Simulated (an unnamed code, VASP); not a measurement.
# One calculation of La, two programs

Contents of INCAR:

```
PREC     = Accurate       # precision mode
ENCUT    = 520            # plane-wave cutoff, eV
EDIFF    = 1E-7           # SCF threshold, eV
ISMEAR   = 0              # smearing method
SIGMA    = 0.15           # smearing width, eV
LREAL    = F              # projectors in reciprocal space
LASPH    = T              # aspherical terms in the spheres
NELM     = 100            # most SCF steps
ALGO     = Fast           # electronic algorithm
ISIF     = 2              # what is computed and relaxed
LWAVE    = F              # write WAVECAR
LCHARG   = F              # write CHGCAR
GGA      = PS             # functional
NBANDS   = 30             # bands
```

KPOINTS

```
regular mesh
0
Gamma
  12 12 4
```

Contents of POSCAR:

```
La
1.0
    3.6979000000      0.0000000000      0.0000000000
   -1.8489500000      3.2024753407      0.0000000000
    0.0000000000      0.0000000000     12.8351000000
La
4
Direct
    0.0000000000      0.0000000000      0.0000000000
    0.0000000000      0.0000000000      0.5000000000
    0.3333333333      0.6666666667      0.2500000000
    0.6666666667      0.3333333333      0.7500000000
```

Input for the unnamed code:

```yaml
crystal:
  lattice:
    - [3.6979, 0.0, 0.0]
    - [-1.84895, 3.2024753407, 0.0]
    - [0.0, 0.0, 12.8351]
  atoms:
    - { symbol: La, position: [0.0, 0.0, 0.0] }
    - { symbol: La, position: [0.0, 0.0, 0.5] }
    - { symbol: La, position: [0.3333333333, 0.6666666667, 0.25] }
    - { symbol: La, position: [0.6666666667, 0.3333333333, 0.75] }
basis:
  ecutwfc: 420
kpoints:
  mp_grid: { grid: [12, 12, 4] }
hamiltonian:
  xc: pbesol
scf:
  occupations: { method: gaussian, width: 0.15 }
output:
  forces: true
  stress: true
  eigenvalues: true
```

Alike in both runs: task single point; functional PBEsol; k mesh 12 × 12 × 4; occupations gaussian, width 0.15 eV; no spin polarisation.

|  | VASP | unnamed code |
| --- | --- | --- |
| version | VASP 6.6.1 | unnamed code |
| potentials or method | VASP PAW PBE potentials, release 64 (La) | scalar-relativistic, plane waves, PAW |
| plane-wave cutoff (eV) | 520 | 420 |
| valence electrons in the cell | 44 | 44 |

The unnamed code gave:

| Property | Result |
| --- | --- |
| gap on the k mesh at the Fermi level (eV) | none |
| pressure (GPa) | -2.5 |
| traceless stress, the component that is largest in VASP (GPa) | -2.07 |

Problem. What did VASP give for the same quantities?

Solution. gap on the k mesh at the Fermi level (eV): none; pressure (GPa): -2.4; traceless stress, the component that is largest in VASP (GPa): -2.08.

VASP's potentials were made for PBE, not for PBEsol. A gap of «none» marks a metal or a gap that the smearing closes.

Neither program's run includes spin-orbit coupling.

Time and hardware:

- unnamed code: 5.4 s of wall time on 4 threads of an Intel Xeon at 2.7 GHz, started by `dft run input.yaml --threads 4 --pin off --max-ram 10240MiB --backend cpu --events-out ev --progress --plain --runs-dir out`.

Each time is that of a single run on a host shared with other jobs, which can slow it. A run may also have computed things that aren't shown. The unnamed code was a development build. These times show the scale of the cost.
